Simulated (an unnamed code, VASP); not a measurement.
**Two plane-wave programs on Ru**

```
Ru
1.0
     2.84238    0.00000    0.00000
    -1.42119    2.46157    0.00000
     0.00000    0.00000    4.47144
Ru
2
Direct
  0.33333 0.66667 0.25000
  0.66667 0.33333 0.75000
```

Alike in both runs: task single point; functional RPBE; k mesh 22 × 22 × 12; occupations fermi-dirac, width 0.05 eV; collinear spin.

|  | VASP | unnamed code |
| --- | --- | --- |
| version | VASP 6.6.1 | unnamed code |
| potentials or method | VASP PAW PBE potentials, release 64 (Ru_pv) | plane waves (420 eV) with PAW, scalar-relativistic |
| plane-wave cutoff (eV) | 520 | 420 |
| valence electrons in the cell | 28 | 32 |

|  | VASP | unnamed code | unnamed code less VASP |
| --- | --- | --- | --- |
| pressure (GPa) | -25.3 | -25.3 | +0.06 |
| traceless stress, the component that is largest in VASP (GPa) | -0.67 | -0.68 | -0.004 |
| net moment per atom (μB) | 0.00 | 0.00 | 0.000 |

VASP's potentials were made for PBE, not for RPBE. VASP's potentials hold 28 valence electrons a cell and the unnamed code's 32, so a difference there can come from the potentials and not from the codes. The unnamed code's warnings: seeded moment not kept.
